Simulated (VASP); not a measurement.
A run of VASP 6.6.1 is set up as follows.

INCAR

```
PREC = Accurate
ENCUT = 520
EDIFF = 1E-7
ISMEAR = 0
SIGMA = 0.03
LREAL = False
LASPH = True
NELM = 60
ALGO = Normal
ISIF = 2
LWAVE = False
LCHARG = True
GGA = PS
LELF = True
LVHAR = True
NBANDS = 16
```

KPOINTS

```
Automatic mesh
0
Gamma
  12 12 12
```

The input POSCAR:

```
Si
1.0
   -3.2780135390      3.2780135390      1.9707417396
    3.2780135390     -3.2780135390      1.9707417396
    3.2780135390      3.2780135390     -1.9707417396
Si
4
Direct
    0.1787304307      0.1787304307      0.3574608614
    0.8212695693      0.8212695693      0.6425391386
    0.1787304307      0.8212695693      0.0000000000
    0.8212695693      0.1787304307      0.0000000000
```

Potentials or basis: VASP PAW PBE potentials, release 64 (Si).

Run with:

```console
$ cat potpaw_PBE.64/Si/POTCAR > POTCAR
$ mpirun -np 1 vasp_std > vasp.out
```

(1) What does it give for the largest force?

(2) Predict the band gap on the k mesh.

Results:

(1) 0.482 eV/Å.

(2) zero (bands 8 and 9 overlap by 0.05 eV).

Caveat: semilocal functionals underestimate gaps, and a narrow one can read as zero; the PAW data sets were made with another functional, which shifts forces and pressure a little.

The PBEsol single point behind this (4 atoms in its input) took 5.6 min of wall time on one MPI rank of Intel Xeon 8259CL. The host was shared with other jobs, which can slow a run.
